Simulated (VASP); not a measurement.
KZnF3:

```
K Zn F
1.0
     4.04617    0.00000    0.00000
     0.00000    4.04617    0.00000
     0.00000    0.00000    4.04617
K Zn F
1 1 3
Direct
  0.00000 0.00000 0.00000
  0.50000 0.50000 0.50000
  0.50000 0.50000 0.00000
  0.00000 0.50000 0.50000
  0.50000 0.00000 0.50000
```

Base run:

* Program: VASP 6.6.1
* Functional: PBEsol
* Potentials or basis: VASP PAW PBE potentials, release 64 (K_sv, Zn, F)
* Cutoff: 600 eV
* k mesh: 4 × 4 × 4
* Occupations: gaussian, width 0.01 eV
* Spin: no spin polarisation

Its results: band gap on the k mesh 3.65 eV (least direct gap 5.52 eV); pressure 0.8 GPa.

Question: The run is repeated on the same cell with these changes: functional from PBEsol to r2SCAN; cutoff from 600 eV to 660 eV. What comes out?

Answer: Band gap on the k mesh 4.59 eV (least direct gap 6.59 eV); pressure 0.2 GPa.

Caveats: the PAW data sets were made with another functional, which shifts forces and pressure a little.

A k mesh can miss the band edges.

Wall times with 5 atoms in the input: PBEsol single point, 21 s; r2SCAN single point, 2.3 min. They ran on one MPI rank of AMD EPYC 7R43 (Zen 3). Launch command: `mpirun -np 1 vasp_std > vasp.out`. The times give a sense of scale, and aren't a controlled comparison. The hosts were shared with other jobs, which can slow a run.
